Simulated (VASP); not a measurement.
# Al5As (Pmm2) in VASP: a series of runs

Al5As is run at these levels: PBE; tasks: single point.

Everything below comes from runs of VASP 6.6.1. Logs are shortened: lines on timing, memory, paths and dates and some standing lists are left out, and cuts for length are marked.

**1. The cell of the first run**

Symmetry: Pmm2, No. 25, orthorhombic system. The conventional cell has a = 3.887 Å, b = 3.893 Å, c = 13.935 Å, α = 90.00°, β = 90.00°, γ = 90.00°. Al (site symmetry mm2) has 2 As at 2.44 Å and 4 Al at 2.64 to 2.72 Å within 3.2 Å. Al (site symmetry mm2) has 4 As at 2.39 to 2.45 Å within 3.2 Å. Within 3.5 Å of Al (site symmetry mm2) lie 9 Al at 2.65 to 3.39 Å and 2 As at 2.71 Å. Within 3.4 Å of Al (site symmetry mm2) lie 2 As at 2.58 Å and 8 Al at 2.76 to 2.86 Å. Al (site symmetry mm2) has 10 Al at 2.64 to 2.84 Å within 3.5 Å. Within 3.6 Å of Al (site symmetry mm2) lie 12 Al at 2.72 to 2.84 Å. Al (site symmetry mm2) has 10 Al at 2.72 to 2.75 Å and 1 As at 3.39 Å within 3.6 Å. Within 3.6 Å of Al (site symmetry mm2) lie 12 Al at 2.73 to 2.84 Å.

**2. Single point, PBE (17.57 Å³/atom)**

INCAR reads:

```
SYSTEM = Al5As
ALGO     = Normal         ! electronic algorithm
EDIFF    = 1E-6           ! SCF threshold, eV
ENCUT    = 500            ! plane-wave cutoff, eV
GGA      = PE             ! functional
GGA_COMPAT= .FALSE.      
ISIF     = 2              ! what is computed and relaxed
ISMEAR   = 0              ! smearing method
LASPH    = .TRUE.         ! aspherical terms in the spheres
LCHARG   = .TRUE.         ! write CHGCAR
LELF     = .TRUE.         ! ELF
LREAL    = .FALSE.        ! projectors in reciprocal space
LVHAR    = .TRUE.       
LWAVE    = .FALSE.        ! write WAVECAR
NBANDS   = 32             ! bands
NELM     = 120            ! most SCF steps
PREC     = Accurate       ! precision mode
SIGMA    = 0.1            ! smearing width, eV
```

KPOINTS reads:

```
k-points
0
G
  8 8 4
  0 0 0
```

POSCAR reads:

```
Al5As
1.0
    3.8925840214      0.0000000000      0.0000000000
    0.0000000000      3.8873263740      0.0000000000
    0.0000000000      0.0000000000     13.9352886333
Al As
10 2
Direct
    0.5000000000      0.0000000000      0.6831081911
    0.0000000000      0.5000000000      0.8883798698
    0.0000000000      0.5000000000      0.1319221126
    0.5000000000      0.0000000000      0.1180288388
    0.0000000000      0.0000000000      0.5550361838
    0.0000000000      0.5000000000      0.4097674389
    0.5000000000      0.5000000000      0.5461313256
    0.5000000000      0.0000000000      0.4062814459
    0.0000000000      0.0000000000      0.2687015818
    0.5000000000      0.5000000000      0.2614349766
    0.5000000000      0.5000000000      0.7892303735
    0.0000000000      0.0000000000      0.9959776618
```

Potentials or basis: VASP PAW PBE potentials, release 64 (Al, As).

On the command line:

```bash
$ cat potpaw_PBE.64/Al/POTCAR potpaw_PBE.64/As/POTCAR > POTCAR
$ mpirun -np 1 vasp_std > vasp.out
```

OUTCAR:

```text
SYSTEM = Al5As
   EDIFF = 1E-6
   ENCUT = 500
   GGA = PE
   ISIF = 2
   ISMEAR = 0
   LASPH = .TRUE.
   LREAL = .FALSE.
   NELM = 120
   PREC = Accurate

 ion  position               nearest neighbor table
   1  0.500  0.000  0.683-  11 2.44  11 2.44   5 2.64   5 2.64   7 2.72   7 2.72
   2  0.000  0.500  0.888-  11 2.39  11 2.39  12 2.45  12 2.45
   3  0.000  0.500  0.132-  10 2.65  10 2.65  12 2.71  12 2.71   9 2.72   9 2.72   4 2.76   4 2.76
                             4 2.76   4 2.76
   4  0.500  0.000  0.118-  12 2.58  12 2.58   3 2.76   3 2.76   3 2.76   3 2.76  10 2.79  10 2.79
                             9 2.86   9 2.86
   5  0.000  0.000  0.555-   1 2.64   1 2.64   7 2.75   7 2.75   7 2.75   7 2.75   6 2.81   6 2.81
                             8 2.84   8 2.84
   6  0.000  0.500  0.410-   7 2.72   7 2.72   8 2.75   8 2.75   8 2.75   8 2.75   9 2.76   9 2.76
                             5 2.81   5 2.81  10 2.84  10 2.84
   7  0.500  0.500  0.546-   6 2.72   6 2.72   1 2.72   1 2.72   8 2.75   8 2.75   5 2.75   5 2.75
                             5 2.75   5 2.75
   8  0.500  0.000  0.406-   9 2.73   9 2.73   6 2.75   6 2.75   6 2.75   6 2.75   7 2.75   7 2.75
                            10 2.80  10 2.80   5 2.84   5 2.84
   9  0.000  0.000  0.269-   3 2.72   3 2.72   8 2.73   8 2.73  10 2.75  10 2.75  10 2.75  10 2.75
                             6 2.76   6 2.76   4 2.86   4 2.86
  10  0.500  0.500  0.261-   3 2.65   3 2.65   9 2.75   9 2.75   9 2.75   9 2.75   4 2.79   4 2.79
                             8 2.80   8 2.80   6 2.84   6 2.84
  11  0.500  0.500  0.789-   2 2.39   2 2.39   1 2.44   1 2.44
  12  0.000  0.000  0.996-   2 2.45   2 2.45   4 2.58   4 2.58   3 2.71   3 2.71

  LATTYP: Found a simple orthorhombic cell.
 ALAT       =     3.8873263740
 B/A-ratio  =     1.0013525099
 C/A-ratio  =     3.5848002695

  Lattice vectors:

 A1 = (   0.0000000000,  -3.8873263740,   0.0000000000)
 A2 = (   3.8925840214,   0.0000000000,   0.0000000000)
 A3 = (   0.0000000000,   0.0000000000,  13.9352886333)

Analysis of symmetry for initial positions (statically):
=====================================================================
 Subroutine PRICEL returns:
 Original cell was already a primitive cell.

 Routine SETGRP: Setting up the symmetry group for a
 simple orthorhombic supercell.

 Subroutine GETGRP returns: Found  4 space group operations
 (whereof  4 operations were pure point group operations)
 out of a pool of  8 trial point group operations.

The static configuration has the point symmetry C_2v.

Analysis of symmetry for dynamics (positions and initial velocities):
=====================================================================
 Subroutine PRICEL returns:
 Original cell was already a primitive cell.

 Routine SETGRP: Setting up the symmetry group for a
 simple orthorhombic supercell.

 Subroutine GETGRP returns: Found  4 space group operations
 (whereof  4 operations were pure point group operations)
 out of a pool of  8 trial point group operations.

The dynamic configuration has the point symmetry C_2v.

 Subroutine INISYM returns: Found  4 space group operations
 (whereof  4 operations are pure point group operations),
 and found     1 'primitive' translations

----------------------------------------------------------------------------------------

                                     Primitive cell

  volume of cell :     210.8652

  direct lattice vectors                    reciprocal lattice vectors
     3.892584021  0.000000000  0.000000000     0.256898758  0.000000000  0.000000000
     0.000000000  3.887326374  0.000000000     0.000000000  0.257246216  0.000000000
     0.000000000  0.000000000 13.935288633     0.000000000  0.000000000  0.071760265

  length of vectors
     3.892584021  3.887326374 13.935288633     0.256898758  0.257246216  0.071760265

  position of ions in fractional coordinates (direct lattice)
     0.500000000  0.000000000  0.683108191
     0.000000000  0.500000000  0.888379870
     0.000000000  0.500000000  0.131922113
     0.500000000  0.000000000  0.118028839
     0.000000000  0.000000000  0.555036184
     0.000000000  0.500000000  0.409767439
     0.500000000  0.500000000  0.546131326
     0.500000000  0.000000000  0.406281446
     0.000000000  0.000000000  0.268701582
     0.500000000  0.500000000  0.261434977
     0.500000000  0.500000000  0.789230373
     0.000000000  0.000000000  0.995977662

  ion indices of the primitive-cell ions
   primitive index   ion index
                 1           1
                 2           2
                 3           3
                 4           4
                 5           5
                 6           6
                 7           7
                 8           8
                 9           9
                10          10
                11          11
                12          12

----------------------------------------------------------------------------------------

 KPOINTS: k-points

Automatic generation of k-mesh.
 Grid dimensions read from file:
 generate k-points for:    8    8    4

 Generating k-lattice:

  Cartesian coordinates                     Fractional coordinates (reciprocal lattice)
     0.032112345  0.000000000  0.000000000     0.125000000  0.000000000  0.000000000
     0.000000000  0.032155777  0.000000000     0.000000000  0.125000000  0.000000000
     0.000000000  0.000000000  0.017940066     0.000000000  0.000000000  0.250000000

  Length of vectors
     0.032112345  0.032155777  0.017940066

  Shift w.r.t. Gamma in fractional coordinates (k-lattice)
     0.000000000  0.000000000  0.000000000

 Subroutine IBZKPT returns following result:
 ===========================================

 Found     75 irreducible k-points:

 Following reciprocal coordinates:
            Coordinates               Weight
  0.000000  0.000000  0.000000      1.000000
  0.125000  0.000000  0.000000      2.000000
  0.250000  0.000000  0.000000      2.000000
  0.375000  0.000000  0.000000      2.000000
  0.500000  0.000000  0.000000      1.000000
  0.000000  0.125000  0.000000      2.000000
[... 16 lines left out ...]
  0.250000  0.500000  0.000000      2.000000
  0.375000  0.500000  0.000000      2.000000
 [... further k-points ...]
   k-points           NKPTS =     75   k-points in BZ     NKDIM =     75   number of bands    NBANDS=     32
   number of dos      NEDOS =    301   number of ions     NIONS =     12
   total plane-waves  NPLWV =  84672
   dimension x,y,z NGX =    28 NGY =   28 NGZ =  108
   dimension x,y,z NGXF=    56 NGYF=   56 NGZF=  216
   ions per type =              10   2
   NGX,Y,Z   is equivalent  to a cutoff of  11.96, 11.97, 12.88 a.u.
   NGXF,Y,Z  is equivalent  to a cutoff of  23.92, 23.95, 25.77 a.u.
 SYSTEM =  Al5As
   PREC   = accura    normal or accurate (medium, high low for compatibility)
   ISTART =      0    job   : 0-new  1-cont  2-samecut
   ICHARG =      2    charge: 1-file 2-atom 10-const
   ISPIN  =      1    spin polarized calculation?
   LNONCOLLINEAR =      F non collinear calculations
   LSORBIT =      F    spin-orbit coupling
   LASPH  =      T    aspherical Exc in radial PAW
   ENCUT  =  500.0 eV  36.75 Ry    6.06 a.u.   7.10  7.09 25.41*2*pi/ulx,y,z
   NELM   =    120;   NELMIN=  2; NELMDL= -5     # of ELM steps
   EDIFF  = 0.1E-05   stopping-criterion for ELM
   LREAL  =      F    real-space projection
   EDIFFG = 0.1E-04   stopping-criterion for IOM
   NSW    =      0    number of steps for IOM
   IBRION =     -1    ionic relax: 0-MD 1-quasi-New 2-CG
   NFREE  =      0    steps in history (QN), initial steepest desc. (CG)
   ISIF   =      2    stress and relaxation
   ISYM   =      2    0-nonsym 1-usesym 2-fastsym
   POTIM  = 0.5000    time-step for ionic-motion
   TEBEG  =    0.0;   TEEND  =   0.0 temperature during run
   PSTRESS=    0.0 pullay stress
   NELECT =      40.0000    total number of electrons
   NUPDOWN=      -1.0000    fix difference up-down
   EMIN   =  10.00;   EMAX   =-10.00  energy-range for DOS
   EFERMI =   0.00;   METHOD = LEGACY
   ISMEAR =     0;   SIGMA  =   0.10  broadening in eV -4-tet -1-fermi 0-gaus
   EFERMI_NEDOS =   21; number of points for ismear=-14 and -15
   IALGO  =     38    algorithm
   IMIX   =      4    mixing-type and parameters
     AMIX     =   0.40;   BMIX     =  1.00
     AMIX_MAG =   1.60;   BMIX_MAG =  1.00
  volume/ion in A,a.u.               =      17.57       118.58
  Fermi-wavevector in a.u.,A,eV,Ry     =   0.940647  1.777564 12.038654  0.884816
  Thomas-Fermi vector in A             =   2.068079
   LORBIT       =      0    0 simple, 1 ext, 2 COOP (PROOUT), +10 PAW based schemes
   GGA     = PE    functional components
   LHFCALC =     F    Hartree Fock is set to
   AEXX    =    0.0000 exact exchange contribution
   IVDW    =     0    specifies the selected vdW correction
   LEPSILON=     F    determine dielectric tensor
   LRPA    =     F    only Hartree local field effects (RPA)
 non-spin polarized calculation
 Gauss-broadening in eV      SIGMA  =   0.10
  energy-cutoff  :      500.00
  volume of cell :      210.87
 maximum number of plane-waves:      5392
   NGX = 15   NGY = 15   NGZ = 51

 number of electron      39.9999997 magnetization

 Free energy of the ion-electron system (eV)
  ---------------------------------------------------
  ext. energy  EPLUGINS =         0.00000000
  ---------------------------------------------------
  free energy    TOTEN  =       -46.62236408 eV

  energy without entropy =      -46.60419724  energy(sigma->0) =      -46.61328066

 E-fermi :   7.2699     XC(G=0):  -9.9351

 val. band max:        7.2570472386   @ k =   0.5000   0.3750   0.0000
 cond. band min:       7.2712155250   @ k =   0.1250   0.3750   0.5000
 fundamental gap:      0.0141682864
 Fermi energy:         7.2699010863

 k-point     1 :       0.0000    0.0000    0.0000
  band No.  band energies     occupation
      1      -5.8826      2.00000
      2      -4.9211      2.00000
      3      -4.0374      2.00000
      4      -2.5953      2.00000
      5      -1.1186      2.00000
      6       1.4679      2.00000
[... 829 lines left out ...]
     31      11.7655      0.00000
     32      12.1124      0.00000

 [... further k-points ...]
[... 5 lines left out ...]
  --------------------------------------------------------------------------------------
  -------------------------------------------------------------------------------------
  Total       10.3789285     10.3412941     10.4082918      0.0000000      0.0000000      0.0000000
  in kB       78.8602468     78.5742969     79.0833531      0.0000000      0.0000000      0.0000000
  external PRESSURE =      78.8392989 kB  Pullay stress =       0.0000000 kB

 VOLUME and BASIS-vectors are now :
 -----------------------------------------------------------------------------
  energy-cutoff  :      500.00
  volume of cell :      210.87
      direct lattice vectors                 reciprocal lattice vectors
     3.892584021  0.000000000  0.000000000     0.256898758  0.000000000  0.000000000
     0.000000000  3.887326374  0.000000000     0.000000000  0.257246216  0.000000000
     0.000000000  0.000000000 13.935288633     0.000000000  0.000000000  0.071760265

 POSITION                                       TOTAL-FORCE (eV/Angst)
 -----------------------------------------------------------------------------------
      1.94629      0.00000      9.51931         0.000000      0.000000     -0.020039
      0.00000      1.94366     12.37983         0.000000      0.000000      0.006125
      0.00000      1.94366      1.83837         0.000000      0.000000      0.003780
      1.94629      0.00000      1.64477         0.000000      0.000000      0.017386
      0.00000      0.00000      7.73459         0.000000      0.000000     -0.002570
      0.00000      1.94366      5.71023         0.000000      0.000000     -0.000635
      1.94629      1.94366      7.61050         0.000000      0.000000     -0.003399
      1.94629      0.00000      5.66165         0.000000      0.000000     -0.000069
      0.00000      0.00000      3.74443         0.000000      0.000000      0.002312
      1.94629      1.94366      3.64317         0.000000      0.000000      0.005330
      1.94629      1.94366     10.99815         0.000000      0.000000     -0.004949
      0.00000      0.00000     13.87924         0.000000      0.000000     -0.003271
 -----------------------------------------------------------------------------------
    total drift:                               -0.000000     -0.000000      0.000562

  FREE ENERGIE OF THE ION-ELECTRON SYSTEM (eV)
  ---------------------------------------------------
  free  energy   TOTEN  =       -46.6223640828 eV

  energy  without entropy=      -46.6041972385  energy(sigma->0) =      -46.61328066
```

It took 4.7 min on 1 thread of Oxide Virtual Turin-like, shared host; peak memory 0.49 GiB.

What came out:

```
Free energy            : -46.6224 eV
Pressure               : 7.9 GPa
Largest force          : 0.020 eV/Å
Band gap on the k mesh : zero (bands 20 and 21 overlap by 2.10 eV)
```

Forces in eV/Å, atoms in the order of the input:
```
Al   0.000  0.000 -0.020
Al   0.000  0.000  0.006
Al   0.000  0.000  0.004
Al   0.000  0.000  0.017
Al   0.000  0.000 -0.003
Al   0.000  0.000 -0.001
Al   0.000  0.000 -0.003
Al   0.000  0.000  0.000
Al   0.000  0.000  0.002
Al   0.000  0.000  0.005
As   0.000  0.000 -0.005
As   0.000  0.000 -0.003
```

Levels at points of the mesh, in eV from the Fermi level:
| k point | band 17 | band 18 | band 19 | band 20 | band 21 | band 22 | band 23 | band 24 |
| --- | --- | --- | --- | --- | --- | --- | --- | --- |
| (0.00, 0.00, 0.00) | -0.99 | -0.98 | -0.88 | -0.06 | 0.15 | 0.38 | 0.50 | 0.62 |
| (0.50, 0.00, 0.00) | -0.46 | -0.40 | 0.51 | 0.68 | 0.80 | 1.03 | 1.04 | 1.57 |
| (0.00, 0.50, 0.00) | -0.55 | -0.36 | 0.54 | 0.72 | 0.79 | 1.05 | 1.17 | 1.55 |
| (0.50, 0.50, 0.00) | -2.98 | -2.90 | -2.82 | -2.75 | -0.45 | -0.40 | -0.33 | 0.17 |
| (0.00, 0.00, 0.50) | -1.16 | -1.12 | -0.67 | -0.07 | 0.42 | 0.64 | 0.77 | 0.84 |
| (0.50, 0.00, 0.50) | -0.47 | -0.41 | 0.17 | 0.33 | 0.55 | 0.83 | 0.90 | 1.47 |
| (0.00, 0.50, 0.50) | -0.55 | -0.43 | -0.37 | 0.56 | 0.57 | 0.76 | 1.19 | 1.38 |
| (0.50, 0.50, 0.50) | -2.64 | -2.50 | -2.49 | -2.46 | -1.05 | -1.01 | -0.93 | -0.52 |

Caveat: the cell stands under pressure.

(Part 1 of 2 ends here.)
